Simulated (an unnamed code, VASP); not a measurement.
**One calculation of NaH2Ru, two programs**

```
Ru Na H
1.0
     1.47488    2.55456    0.00000
    -1.47488    2.55456    0.00000
     0.00000   -1.70304    5.37259
Ru Na H
1 1 2
Cartesian
  0.0000 1.7030 2.6863
  0.0000 0.0000 0.0000
  0.0000 0.0000 3.4642
  0.0000 3.4061 1.9084
```

Alike in both runs: functional LDA; k mesh 7 × 7 × 7; non-collinear spin, spin-orbit coupling.

The unnamed code relaxed the structure, and its values are those at the end. VASP's run is a single point on that final structure, the one shown.

|  | VASP | unnamed code |
| --- | --- | --- |
| version | VASP 6.6.1 | unnamed code |
| potentials or method | VASP PAW LDA potentials, release 64 (Ru_pv, Na_pv, H), cutoff 520 eV | PAW plane waves |
| occupations | fermi-dirac, width 0.1 eV | fermi-dirac |
| valence electrons in the cell | 23 | 27 |

VASP gave:

```
pressure (GPa)           : -7.7
net moment per atom (μB) : 0.00
```

Problem. What did the unnamed code give for the same quantities?

Solution. Pressure (GPa): -7.8; net moment per atom (μB): 0.00.

LDA's correlation is that of Perdew and Zunger in VASP and of Perdew and Wang (1992) in the unnamed code. VASP's potentials hold 23 valence electrons a cell and the unnamed code's 27, so a difference there can come from the potentials and not from the codes. The unnamed code's warnings: seeded moment not kept, stress scf threshold loose.
